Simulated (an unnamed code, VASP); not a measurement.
TaN: VASP beside the unnamed code

INCAR

```
SYSTEM = TaN
ALGO = Normal ; EDIFF = 1E-7
ENCUT = 520 ; ISIF = 2
ISMEAR = 0 ; LASPH = .True.
LCHARG = .False. ; LREAL = .False.
LWAVE = .False. ; NBANDS = 15
NELM = 80 ; PREC = Accurate
SIGMA = 0.15
```

File KPOINTS:

```
k-points
0
Gamma
  18 18 18
  0 0 0
```

File POSCAR:

```
TaN
1.0
    0.0000000000      2.1738356505      2.1738356505
    2.1738356505      0.0000000000      2.1738356505
    2.1738356505      2.1738356505      0.0000000000
Ta N
1 1
Direct
    0.5000000000      0.5000000000      0.5000000000
    0.0000000000      0.0000000000      0.0000000000
```

Input for the unnamed code:

```yaml
crystal:
  lattice:
    - [0.0, 2.1738356505, 2.1738356505]
    - [2.1738356505, 0.0, 2.1738356505]
    - [2.1738356505, 2.1738356505, 0.0]
  atoms:
    - { symbol: Ta, position: [0.5, 0.5, 0.5] }
    - { symbol: "N", position: [0.0, 0.0, 0.0] }
basis:
  ecutwfc: 520.0
kpoints:
  mp_grid: { grid: [18, 18, 18] }
hamiltonian:
  xc: lda
  pseudopotentials: { kind: paw, paw: { folder: soft_1 } }
scf:
  occupations: { method: gaussian, width: 0.15 }
output:
  forces: true
  stress: true
  eigenvalues: true
```

Alike in both runs: task single point; functional LDA; k mesh 18 × 18 × 18; occupations gaussian, width 0.15 eV; no spin polarisation.

```csv
,VASP,unnamed code
version,VASP 6.6.1,unnamed code
potentials or method,"VASP PAW LDA potentials, release 64 (Ta_pv, N), cutoff 520 eV","scalar-relativistic, plane waves, PAW"
valence electrons in the cell,16,18
```

The unnamed code gave:

| Item | Value |
| --- | --- |
| gap on the k mesh at the Fermi level (eV) | none |
| pressure (GPa) | -0.1 |

Q: Estimate VASP's values.

A: gap on the k mesh at the Fermi level (eV): none; pressure (GPa): 2.2.

LDA's correlation is that of Perdew and Zunger in VASP and of Perdew and Wang (1992) in the unnamed code. A gap of «none» marks a metal or a gap that the smearing closes. VASP's potentials hold 16 valence electrons a cell and the unnamed code's 18, so a difference there can come from the potentials and not from the codes.

Spin-orbit coupling is off throughout.

Cost of the runs:

- unnamed code: 5 s of wall time on 1 thread of an AMD EPYC 7R43 (Zen 3), started by `dft run input.yaml --threads 1 --pin off --max-ram 2048MiB --backend cpu --events-out ev --progress --plain --runs-dir out`.

Each time is that of a single run on a shared host, so it is rough. A time includes anything else that the run computed. The unnamed code was a development build. These times show the scale of the cost.
